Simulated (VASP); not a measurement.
Write the native input for VASP 6.6.1 that does the following.

```yaml
Task: single point
Functional: PBE
Potentials_or_basis: VASP PAW PBE potentials, release 64 (Tm_3, I), 4f in core
Cutoff: 500 eV
k_mesh: 8 × 8 × 4
Occupations: gaussian, width 0.1 eV
Spin: no spin polarisation
Dipole_correction: no
Mended: yes
Further_INCAR_settings: ALGO = Normal; EDIFF = 1e-06; NBANDS = 28
```

The structure of Tm2I3 lies in POSCAR:

```
Tm2I3
1.0
    4.5160660999      0.0000000000      0.0000000000
    0.0000000000      4.5160660999      0.0000000000
    0.0000000000      0.0000000000     14.0269837390
Tm I
2 3
Direct
    0.0000000000      0.0000000000      0.0000000000
    0.5000000000      0.5000000000      0.0000000000
    0.5000000000      0.5000000000      0.8011194324
    0.5000000000      0.5000000000      0.1988805676
    0.5000000000      0.5000000000      0.5000000000
```

The cell was built from a structure type or drawn by symmetry, and may not be a known phase.

These files were run (other wordings do the same):

INCAR

```
SYSTEM = Tm2I3
PREC = Accurate ; ENCUT = 500
EDIFF = 1E-6 ; ISMEAR = 0
SIGMA = 0.1 ; LREAL = .FALSE.
LASPH = .TRUE. ; NELM = 200
ALGO = Normal ; ISIF = 2
LWAVE = .FALSE. ; LCHARG = .TRUE.
GGA = PE ; LELF = .TRUE.
LVHAR = .TRUE. ; NBANDS = 28
GGA_COMPAT = .FALSE. ; LMAXMIX = 6
```

KPOINTS

```
Automatic mesh
0
G
  8 8 4
  0 0 0
```

Potentials or basis: VASP PAW PBE potentials, release 64 (Tm_3, I), 4f in core.

The run is started by

```console
$ cat potpaw_PBE.64/Tm_3/POTCAR potpaw_PBE.64/I/POTCAR > POTCAR
$ mpirun -np 1 vasp_std > vasp.out
```

Results of the run:

- Pressure: 0.1 GPa
- Largest force: 0.046 eV/Å
- Band gap on the k mesh: zero (an odd number of electrons rules out a gap without spin polarisation)

Caveat: spin-orbit coupling is left out, which moves the levels of the heavy elements; this functional lacks dispersion, which binds the layers, so the pressure and a relaxed spacing across them are unreliable; the 4f electrons are frozen in the core, so they carry no moment and show no levels; an odd number of electrons without spin polarisation forces a metal; a magnetic or distorted state may lie lower; the run has no spin polarisation.

It took 6.3 min on 1 thread of Intel(R) Xeon(R) 6975P-C (Granite Rapids), on a shared host, peak memory 0.55 GiB.
